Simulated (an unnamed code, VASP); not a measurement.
## LiMgBN2 in VASP and in the unnamed code

Contents of INCAR:

```
PREC     = Accurate       # precision mode
ENCUT    = 750            # plane-wave cutoff, eV
EDIFF    = 1E-6           # SCF threshold, eV
ISMEAR   = -1             # smearing method
SIGMA    = 0.2            # smearing width, eV
LREAL    = F              # projectors in reciprocal space
LASPH    = T              # aspherical terms in the spheres
NELM     = 120            # most SCF steps
ALGO     = Normal         # electronic algorithm
ISIF     = 2              # what is computed and relaxed
LWAVE    = F              # write WAVECAR
LCHARG   = F              # write CHGCAR
GGA      = PS             # functional
NBANDS   = 17             # bands
GGA_COMPAT= F
```

Contents of KPOINTS:

```
regular mesh
0
Gamma
  12 12 12
```

The input POSCAR:

```
LiMgBN2
1.0
   -1.9096560000      1.9096560000      4.4435220000
    1.9096560000     -1.9096560000      4.4435220000
    1.9096560000      1.9096560000     -4.4435220000
Li Mg B N
1 1 1 2
Direct
    0.2500000000      0.7500000000      0.5000000000
    0.7500000000      0.2500000000      0.5000000000
    0.5000000000      0.5000000000      0.0000000000
    0.6512635000      0.6512635000      0.0000000000
    0.3487365000      0.3487365000      0.0000000000
```

Input for the unnamed code:

```yaml
crystal:
  lattice:
    - [-1.909656, 1.909656, 4.443522]
    - [1.909656, -1.909656, 4.443522]
    - [1.909656, 1.909656, -4.443522]
  atoms:
    - { symbol: Li, position: [0.25, 0.75, 0.5] }
    - { symbol: Mg, position: [0.75, 0.25, 0.5] }
    - { symbol: B, position: [0.5, 0.5, 0.0] }
    - { symbol: "N", position: [0.6512635, 0.6512635, 0.0] }
    - { symbol: "N", position: [0.3487365, 0.3487365, 0.0] }
basis:
  ecutwfc: 420
kpoints:
  mp_grid: { grid: [12, 12, 12] }
hamiltonian:
  xc: pbesol
scf:
  occupations: { method: fermi_dirac, width: 0.2 }
output:
  forces: true
  stress: true
  eigenvalues: true
```

Alike in both runs: task single point; functional PBEsol; k mesh 12 × 12 × 12; occupations fermi-dirac, width 0.2 eV; no spin polarisation.

```csv
,VASP,unnamed code
version,VASP 6.6.1,unnamed code
potentials or method,"VASP PAW PBE potentials, release 64 (Li_sv, Mg, B, N)","scalar-relativistic, plane waves, PAW"
plane-wave cutoff (eV),750,420
valence electrons in the cell,18,26
```

|  | VASP | unnamed code | unnamed code less VASP |
| --- | --- | --- | --- |
| gap on the k mesh at the Fermi level (eV) | 2.47 | 2.47 | +0.001 |
| least direct gap on the mesh (eV) | 3.38 | 3.39 | +0.006 |
| pressure (GPa) | -1.9 | -1.8 | +0.10 |
| traceless stress, the component that is largest in VASP (GPa) | 0.63 | 0.46 | -0.173 |
| rms of the force components (eV/Å) | 0.052 | 0.042 | -0.0099 |

VASP's potentials were made for PBE, not for PBEsol. Atom by atom the forces differ by 0.010 eV/Å (rms over components). VASP's potentials hold 18 valence electrons a cell and the unnamed code's 26, so a difference there can come from the potentials and not from the codes.

Run times:

- unnamed code: 19 s of wall time on 1 thread of an Arm Neoverse V2, started by `dft run input.yaml --threads 1 --pin off --max-ram 1536MiB --backend cpu --events-out ev --progress --plain --runs-dir out`.

Each time is that of a single run on a shared host, so it is rough. A time includes anything else that the run computed. The unnamed code was a development build.
